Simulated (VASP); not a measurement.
# PtSe2 in VASP: further runs

Runs on PtSe2. Level: PBE. Tasks: single point.

Everything below comes from runs of VASP 6.6.1. Logs are shortened: lines on timing, memory, paths and dates and some standing lists are left out, and cuts for length are marked.

## (1) The cell of the first run

The cell holds a slab with vacuum, 3 atoms: a = 3.555 Å, b = 3.555 Å, c = 30.062 Å, α = 90.00°, β = 90.00°, γ = 120.00°.

## (2) Single point, PBE (strain -4.0%)

INCAR reads:

```
SYSTEM = PtSe2
ALGO = Normal
DIPOL = 0.5 0.5 0.299
EDIFF = 1E-6
ENCUT = 520
GGA = PE
IDIPOL = 3
ISIF = 2
ISMEAR = -1
LASPH = .TRUE.
LCHARG = .FALSE.
LDIPOL = .TRUE.
LREAL = .FALSE.
LWAVE = .FALSE.
NBANDS = 18
NELM = 60
PREC = Accurate
SIGMA = 0.02
```

KPOINTS reads:

```
k-points
0
G
  12 12 1
  0 0 0
```

POSCAR reads:

```
PtSe2
1.0
    3.5546756779      0.0000000000      0.0000000000
   -1.7773378389      3.0784394393      0.0000000000
    0.0000000000      0.0000000000     30.0620632936
Pt Se
1 2
Direct
    0.0000000000      0.0000000000      0.2993806484
    0.3333333333      0.6666666667      0.3459957337
    0.6666666667      0.3333333333      0.2527655630
```

Potentials or basis: VASP PAW PBE potentials, release 64 (Pt, Se).

Run with:

```console
cat potpaw_PBE.64/Pt/POTCAR potpaw_PBE.64/Se/POTCAR > POTCAR
mpirun -np 1 vasp_std > vasp.out
```

OUTCAR:

```text
SYSTEM = PtSe2
   EDIFF = 1E-6
   ENCUT = 520
   GGA = PE
   ISIF = 2
   ISMEAR = -1
   LASPH = .TRUE.
   LREAL = .FALSE.
   NELM = 60
   PREC = Accurate

 ion  position               nearest neighbor table
   1  0.000  0.000  0.299-   2 2.49   2 2.49   2 2.49   3 2.49   3 2.49   3 2.49
   2  0.333  0.667  0.346-   1 2.49   1 2.49   1 2.49
   3  0.667  0.333  0.253-   1 2.49   1 2.49   1 2.49

  LATTYP: Found a hexagonal cell.
 ALAT       =     3.5546756779
 C/A-ratio  =     8.4570481297

  Lattice vectors:

 A1 = (   3.5546756779,   0.0000000000,   0.0000000000)
 A2 = (  -1.7773378389,   3.0784394393,   0.0000000000)
 A3 = (   0.0000000000,   0.0000000000,  30.0620632936)

Analysis of symmetry for initial positions (statically):
=====================================================================
 Subroutine PRICEL returns:
 Original cell was already a primitive cell.

 Routine SETGRP: Setting up the symmetry group for a
 hexagonal supercell.

 Subroutine GETGRP returns: Found 12 space group operations
 (whereof  6 operations were pure point group operations)
 out of a pool of 24 trial point group operations.

The static configuration has the point symmetry C_3v.
 The point group associated with its full space group is D_3d.

Analysis of symmetry for dynamics (positions and initial velocities):
=====================================================================
 Subroutine PRICEL returns:
 Original cell was already a primitive cell.

 Routine SETGRP: Setting up the symmetry group for a
 hexagonal supercell.

 Subroutine GETGRP returns: Found 12 space group operations
 (whereof  6 operations were pure point group operations)
 out of a pool of 24 trial point group operations.

The dynamic configuration has the point symmetry C_3v.
 The point group associated with its full space group is D_3d.

 Subroutine INISYM returns: Found 12 space group operations
 (whereof  6 operations are pure point group operations),
 and found     1 'primitive' translations

----------------------------------------------------------------------------------------

                                     Primitive cell

  volume of cell :     328.9648

  direct lattice vectors                    reciprocal lattice vectors
     3.554675678  0.000000000  0.000000000     0.281319617  0.162419957  0.000000000
    -1.777337839  3.078439439  0.000000000     0.000000000  0.324839913  0.000000000
     0.000000000  0.000000000 30.062063294     0.000000000  0.000000000  0.033264516

  length of vectors
     3.554675678  3.554675678 30.062063294     0.324839913  0.324839913  0.033264516

  position of ions in fractional coordinates (direct lattice)
     0.000000000  0.000000000  0.299380648
     0.333333333  0.666666667  0.345995734
     0.666666667  0.333333333  0.252765563

  ion indices of the primitive-cell ions
   primitive index   ion index
                 1           1
                 2           2
                 3           3

----------------------------------------------------------------------------------------

 KPOINTS: k-points

Automatic generation of k-mesh.
 Grid dimensions read from file:
 generate k-points for:   12   12    1

 Generating k-lattice:

  Cartesian coordinates                     Fractional coordinates (reciprocal lattice)
     0.023443301  0.013534996  0.000000000     0.083333333 -0.000000000  0.000000000
     0.000000000  0.027069993  0.000000000     0.000000000  0.083333333  0.000000000
     0.000000000  0.000000000  0.033264516     0.000000000  0.000000000  1.000000000

  Length of vectors
     0.027069993  0.027069993  0.033264516

  Shift w.r.t. Gamma in fractional coordinates (k-lattice)
     0.000000000  0.000000000  0.000000000

 Subroutine IBZKPT returns following result:
 ===========================================

 Found     19 irreducible k-points:

 Following reciprocal coordinates:
            Coordinates               Weight
  0.000000  0.000000  0.000000      1.000000
  0.083333 -0.000000  0.000000      6.000000
  0.166667 -0.000000  0.000000      6.000000
  0.250000  0.000000  0.000000      6.000000
  0.333333 -0.000000  0.000000      6.000000
  0.416667  0.000000  0.000000      6.000000
[... 11 lines left out ...]
  0.333333  0.250000  0.000000     12.000000
  0.333333  0.333333  0.000000      2.000000
   k-points           NKPTS =     19   k-points in BZ     NKDIM =     19   number of bands    NBANDS=     18
   number of dos      NEDOS =    301   number of ions     NIONS =      3
   total plane-waves  NPLWV = 175616
   dimension x,y,z NGX =    28 NGY =   28 NGZ =  224
   dimension x,y,z NGXF=    56 NGYF=   56 NGZF=  448
   ions per type =               1   2
   NGX,Y,Z   is equivalent  to a cutoff of  13.10, 13.10, 12.39 a.u.
   NGXF,Y,Z  is equivalent  to a cutoff of  26.19, 26.19, 24.77 a.u.
 SYSTEM =  PtSe2
   PREC   = accura    normal or accurate (medium, high low for compatibility)
   ISTART =      0    job   : 0-new  1-cont  2-samecut
   ICHARG =      2    charge: 1-file 2-atom 10-const
   ISPIN  =      1    spin polarized calculation?
   LNONCOLLINEAR =      F non collinear calculations
   LSORBIT =      F    spin-orbit coupling
   LASPH  =      T    aspherical Exc in radial PAW
   ENCUT  =  520.0 eV  38.22 Ry    6.18 a.u.   6.61  6.61 55.90*2*pi/ulx,y,z
   NELM   =     60;   NELMIN=  2; NELMDL= -5     # of ELM steps
   EDIFF  = 0.1E-05   stopping-criterion for ELM
   LREAL  =      F    real-space projection
   EDIFFG = 0.1E-04   stopping-criterion for IOM
   NSW    =      0    number of steps for IOM
   IBRION =     -1    ionic relax: 0-MD 1-quasi-New 2-CG
   NFREE  =      0    steps in history (QN), initial steepest desc. (CG)
   ISIF   =      2    stress and relaxation
   ISYM   =      2    0-nonsym 1-usesym 2-fastsym
   POTIM  = 0.5000    time-step for ionic-motion
   TEBEG  =    0.0;   TEEND  =   0.0 temperature during run
   PSTRESS=    0.0 pullay stress
   NELECT =      22.0000    total number of electrons
   NUPDOWN=      -1.0000    fix difference up-down
   EMIN   =  10.00;   EMAX   =-10.00  energy-range for DOS
   EFERMI =   0.00;   METHOD = LEGACY
   ISMEAR =    -1;   SIGMA  =   0.02  broadening in eV -4-tet -1-fermi 0-gaus
   EFERMI_NEDOS =   21; number of points for ismear=-14 and -15
   IALGO  =     38    algorithm
   IMIX   =      4    mixing-type and parameters
     AMIX     =   0.40;   BMIX     =  1.00
     AMIX_MAG =   1.60;   BMIX_MAG =  1.00
  volume/ion in A,a.u.               =     109.65       739.99
  Fermi-wavevector in a.u.,A,eV,Ry     =   0.664507  1.255735  6.007910  0.441569
  Thomas-Fermi vector in A             =   1.738215
   LORBIT       =      0    0 simple, 1 ext, 2 COOP (PROOUT), +10 PAW based schemes
   GGA     = PE    functional components
   LHFCALC =     F    Hartree Fock is set to
   AEXX    =    0.0000 exact exchange contribution
   IVDW    =     0    specifies the selected vdW correction
   LEPSILON=     F    determine dielectric tensor
   LRPA    =     F    only Hartree local field effects (RPA)
 non-spin polarized calculation
  energy-cutoff  :      520.00
  volume of cell :      328.96
 maximum number of plane-waves:      8967
 NGX is ok and might be reduce to    28
   NGX = 13   NGY = 13   NGZ =111

 dipolmoment           0.000000      0.000000     -0.000014 electrons x Angstroem

 number of electron      21.9999998 magnetization

 dipolmoment           0.000000      0.000000      0.000009 electrons x Angstroem

 Free energy of the ion-electron system (eV)
  ---------------------------------------------------
  ext. energy  EPLUGINS =         0.00000000
  ---------------------------------------------------
  free energy    TOTEN  =       -14.09840526 eV

  energy without entropy =      -14.09840526  energy(sigma->0) =      -14.09840526

 E-fermi :  -2.7736     XC(G=0):  -2.4028

 val. band max:       -3.2312278102   @ k =   0.0833  -0.0000   0.0000
 cond. band min:      -2.1842269060   @ k =   0.2500   0.2500   0.0000
 fundamental gap:      1.0470009042
 Fermi energy:        -2.7736098181

 k-point     1 :       0.0000    0.0000    0.0000
  band No.  band energies     occupation
      1     -17.8566      2.00000
      2     -16.1805      2.00000
      3      -9.1703      2.00000
      4      -8.6280      2.00000
      5      -8.6280      2.00000
      6      -6.5492      2.00000
[... 10 lines left out ...]
     17       2.2676      0.00000
     18       2.5364      0.00000

 k-point     2 :       0.0833   -0.0000    0.0000
  band No.  band energies     occupation
      1     -17.7705      2.00000
      2     -16.1706      2.00000
      3      -9.0788      2.00000
      4      -8.6794      2.00000
      5      -8.5839      2.00000
      6      -6.6622      2.00000
[... 10 lines left out ...]
     17       2.4729      0.00000
     18       2.7176      0.00000

 k-point     3 :       0.1667   -0.0000    0.0000
  band No.  band energies     occupation
      1     -17.5228      2.00000
      2     -16.1437      2.00000
      3      -8.8656      2.00000
      4      -8.7274      2.00000
      5      -8.4751      2.00000
      6      -7.0837      2.00000
[... 10 lines left out ...]
     17       2.8065      0.00000
     18       3.1229      0.00000

 k-point     4 :       0.2500    0.0000    0.0000
  band No.  band energies     occupation
      1     -17.1488      2.00000
      2     -16.1069      2.00000
      3      -8.8915      2.00000
      4      -8.4000      2.00000
      5      -8.3713      2.00000
      6      -7.7995      2.00000
[... 10 lines left out ...]
     17       3.0718      0.00000
     18       3.3582      0.00000

 k-point     5 :       0.3333   -0.0000    0.0000
  band No.  band energies     occupation
      1     -16.7240      2.00000
      2     -16.0624      2.00000
      3      -9.1679      2.00000
      4      -8.4394      2.00000
      5      -8.3401      2.00000
      6      -7.7879      2.00000
[... 10 lines left out ...]
     17       3.6311      0.00000
     18       3.8733      0.00000

 k-point     6 :       0.4167    0.0000    0.0000
  band No.  band energies     occupation
      1     -16.3911      2.00000
      2     -15.9951      2.00000
      3      -9.7620      2.00000
      4      -8.3625      2.00000
      5      -8.2319      2.00000
      6      -7.5387      2.00000
[... 10 lines left out ...]
     17       4.1159      0.00000
     18       4.8256      0.00000

 k-point     7 :       0.5000    0.0000    0.0000
  band No.  band energies     occupation
      1     -16.2841      2.00000
      2     -15.9381      2.00000
      3     -10.0211      2.00000
      4      -8.3783      2.00000
      5      -7.9152      2.00000
      6      -7.6873      2.00000
[... 10 lines left out ...]
     17       4.7717      0.00000
     18       5.3081      0.00000

 k-point     8 :       0.0833    0.0833    0.0000
  band No.  band energies     occupation
      1     -17.6035      2.00000
      2     -16.1522      2.00000
      3      -8.9037      2.00000
      4      -8.7504      2.00000
      5      -8.5102      2.00000
      6      -6.8291      2.00000
[... 10 lines left out ...]
     17       2.6999      0.00000
     18       3.0035      0.00000
[... 124 lines left out ...]
     17       4.1715      0.00000
     18       4.2823      0.00000

 k-point    15 :       0.3333    0.1667    0.0000
  band No.  band energies     occupation
      1     -16.2462      2.00000
      2     -16.0019      2.00000
      3      -9.5050      2.00000
      4      -8.6320      2.00000
      5      -7.9703      2.00000
      6      -7.4124      2.00000
[... 10 lines left out ...]
     17       4.7736      0.00000
     18       5.1429      0.00000

 k-point    16 :       0.4167    0.1667    0.0000
  band No.  band energies     occupation
      1     -16.1570      2.00000
      2     -15.9470      2.00000
      3      -9.7076      2.00000
      4      -8.6325      2.00000
      5      -7.8775      2.00000
      6      -7.3596      2.00000
[... 10 lines left out ...]
     17       4.9600      0.00000
     18       5.2825      0.00000

 k-point    17 :       0.2500    0.2500    0.0000
  band No.  band energies     occupation
      1     -16.2288      2.00000
      2     -16.0278      2.00000
      3      -9.2379      2.00000
      4      -8.6552      2.00000
      5      -8.0523      2.00000
      6      -7.5607      2.00000
[... 10 lines left out ...]
     17       5.0245      0.00000
     18       5.0596      0.00000

 k-point    18 :       0.3333    0.2500    0.0000
  band No.  band energies     occupation
      1     -16.0566      2.00000
      2     -15.9785      2.00000
      3      -9.3389      2.00000
      4      -8.7089      2.00000
      5      -8.2497      2.00000
      6      -7.3702      2.00000
[... 10 lines left out ...]
     17       5.3821      0.00000
     18       5.9085      0.00000

 k-point    19 :       0.3333    0.3333    0.0000
  band No.  band energies     occupation
      1     -15.9775      2.00000
      2     -15.9775      2.00000
      3      -9.0160      2.00000
      4      -8.7409      2.00000
      5      -8.7409      2.00000
      6      -7.2078      2.00000
[... 10 lines left out ...]
     17       5.3701      0.00000
     18       6.1460      0.00000

------------------------ aborting loop because EDIFF is reached ----------------------------------------

 vacuum level on the upper side and lower side of the slab       (xc-potential included)        -0.007        -0.007

  FORCE on cell =-STRESS in cart. coord.  units (eV):
  Direction    XX          YY          ZZ          XY          YZ          ZX
  --------------------------------------------------------------------------------------
  -------------------------------------------------------------------------------------
  Total        4.1702850      4.1702850      0.7023092      0.0000000      0.0000000      0.0000000
  in kB       20.3107955     20.3107955      3.4204995      0.0000000      0.0000000      0.0000000
  external PRESSURE =      14.6806969 kB  Pullay stress =       0.0000000 kB

 VOLUME and BASIS-vectors are now :
 -----------------------------------------------------------------------------
  energy-cutoff  :      520.00
  volume of cell :      328.96
      direct lattice vectors                 reciprocal lattice vectors
     3.554675678  0.000000000  0.000000000     0.281319617  0.162419957  0.000000000
    -1.777337839  3.078439439  0.000000000     0.000000000  0.324839913  0.000000000
     0.000000000  0.000000000 30.062063294     0.000000000  0.000000000  0.033264516

 POSITION                                       TOTAL-FORCE (eV/Angst)
 -----------------------------------------------------------------------------------
      0.00000      0.00000      9.00000         0.000000      0.000000     -0.000000
     -0.00000      2.05229     10.40135        -0.000000      0.000000      0.254841
      1.77734      1.02615      7.59865         0.000000     -0.000000     -0.254841
 -----------------------------------------------------------------------------------
    total drift:                               -0.000000      0.000000      0.000122

  FREE ENERGIE OF THE ION-ELECTRON SYSTEM (eV)
  ---------------------------------------------------
  free  energy   TOTEN  =       -14.0984052617 eV

  energy  without entropy=      -14.0984052617  energy(sigma->0) =      -14.09840526

 vacuum level on the upper side and lower side of the slab         2.038         2.038
```

Run time: 2.2 min. Hardware: 1 thread of AMD EPYC 9R45 (Zen 5), shared host; peak memory 0.46 GiB.

What came out:

```
Free energy            : -14.0984 eV
Largest force          : 0.255 eV/Å
Band gap on the k mesh : 1.05 eV, indirect (least direct gap 1.47 eV)
```

Forces in eV/Å, atoms in the order of the input:
```
Pt   0.000  0.000  0.000
Se   0.000  0.000  0.255
Se   0.000  0.000 -0.255
```

Caveat: the cell differs from its parent crystal (strain -4.0%); spin-orbit coupling is left out, which moves the levels of the heavy elements.

(Continued in part 2 of 2.)
